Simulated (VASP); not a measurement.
The system is Mg2Si.

```
Si Mg
1.0
     0.00000    3.16896    3.16896
     3.16896    0.00000    3.16896
     3.16896    3.16896    0.00000
Si Mg
1 2
Direct
  0.00000 0.00000 0.00000
  0.25000 0.25000 0.25000
  0.75000 0.75000 0.75000
```

Program: VASP 6.6.1. Alike in all runs: task single point; potentials or basis VASP PAW PBE potentials, release 64 (Si, Mg); no spin polarisation; cell as given; smearing gaussian 0.01 eV.

Q: Order these runs on this cell by their band gap on the k mesh, lowest first.
A. level PBEsol; k mesh 6 × 6 × 6; cutoff (eV) 600
B. level PBE-based screened hybrid with 35 % exact exchange; k mesh 4 × 4 × 4; cutoff (eV) 520; grid for exact exchange (PRECFOCK) Normal; share of exact exchange 0.35; screening parameter 0.2078 1/Å
C. level HSE06; k mesh 4 × 4 × 4; cutoff (eV) 520; grid for exact exchange (PRECFOCK) Normal; share of exact exchange 0.25; screening parameter 0.2079 1/Å

A: A (0.11 eV), C (0.57 eV), B (0.74 eV).

Caveats: some runs use coarse meshes; the structure was generated, so it needn't be the stable form of Mg2Si; semilocal functionals underestimate gaps, and a narrow one can read as zero (at least some runs).

A k mesh can miss the band edges.

Cost: 3 timed runs behind this (inputs of 3 atoms) took 15 s to 4.9 min of wall time each, on one MPI rank of AMD EPYC 7R13 (Zen 3). For example: PBEsol single point, 15 s; HSE06 single point, 4 min. Launch command: `mpirun -np 1 vasp_std > vasp.out`. This isn't a like-for-like benchmark. The hosts were shared with other jobs.
